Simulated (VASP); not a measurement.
Runs of VASP 6.6.1 on AcSb. The structure is that of space group Pm-3m (No. 221), or close to it. The cells are those of the table. 

```csv
cell,k mesh,gap on the mesh (eV),pressure (GPa)
"a = 4.041 Å, 2 atoms",8 × 8 × 8,none,2.2
"a = 4.240 Å, 2 atoms",4 × 4 × 4,none,(a)
"a = 4.291 Å, 2 atoms",4 × 4 × 4,none,-5.4
"a = 4.020 Å, 2 atoms",8 × 8 × 8,none,3.2
"a = 4.094 Å, 2 atoms",8 × 8 × 8,none,(b)
"a = 4.089 Å, 2 atoms",4 × 4 × 4,none,0.0
"a = 4.097 Å, 2 atoms",8 × 8 × 8,none,0.0
"a = 4.168 Å, 2 atoms",4 × 4 × 4,none,-2.5
```

Alike in all rows: task single point; level PBE; potentials or basis VASP PAW PBE potentials, release 64 (Ac, Sb); no spin polarisation; cutoff (eV) 500; smearing gaussian 0.05 eV.

Fill in the values left out.

(a) -4.3; (b) 0.1.

Caveats: some runs use coarse meshes; spin-orbit coupling is left out, which moves the levels of the heavy elements; the cell stands under pressure (at least some runs).

A k mesh can miss the band edges, and the runs leave out spin-orbit coupling on Ac, Sb.

A gap of «none» marks levels without a gap at the run's occupations.

Timing: 8 timed runs behind this (PBE single point; inputs of 2 atoms) took 11 to 32 s of wall time each (median 20 s), on one MPI rank of Intel Xeon Platinum 8375C (Ice Lake). Launch command: `mpirun -np 1 vasp_std > vasp.out`. The hosts were shared with other jobs, which can slow a run.
